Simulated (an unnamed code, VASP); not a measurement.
# One calculation of BN, two programs

```
B N
1.0
     0.00000    1.76582    1.76582
     1.76582    0.00000    1.76582
     1.76582    1.76582    0.00000
B N
1 1
Direct
  0.00000 0.00000 0.00000
  0.75000 0.75000 0.75000
```

Alike in both runs: task single point; functional LDA; k mesh 12 × 12 × 12; occupations gaussian, width 0.05 eV; no spin polarisation.

|  | VASP | unnamed code |
| --- | --- | --- |
| version | VASP 6.6.1 | unnamed code |
| potentials or method | VASP PAW LDA potentials, release 64 (B, N) | scalar-relativistic, plane waves, PAW |
| plane-wave cutoff (eV) | 600 | 520 |
| valence electrons in the cell | 8 | 8 |

The unnamed code gave:

- gap on the k mesh at the Fermi level (eV): 4.44
- least direct gap on the mesh (eV): 9.02
- pressure (GPa): 17.6

**Question.** What did VASP give for the same quantities?

**Answer.** gap on the k mesh at the Fermi level (eV): 4.42; least direct gap on the mesh (eV): 9.01; pressure (GPa): 18.8.

The unnamed code warns that its potentials were made for another functional, while VASP's fit it. LDA's correlation is that of Perdew and Zunger in VASP and of Perdew and Wang (1992) in the unnamed code.

How long it took:

|  | VASP | unnamed code |
| --- | --- | --- |
| wall time | not given | 2.1 s |
| run on | 1 core | 1 thread |
| processor | AMD EPYC 7R13 | Arm Neoverse N1 |
| launch command | `mpirun -np 1 vasp_std > vasp.out` | `dft run input.yaml --threads 1 --pin off --max-ram 2048MiB --backend cpu --events-out ev --progress --plain --runs-dir out` |

Each time is that of a single run on a host shared with other jobs, which can slow it. A time includes anything else that the run computed. The unnamed code was a development build.
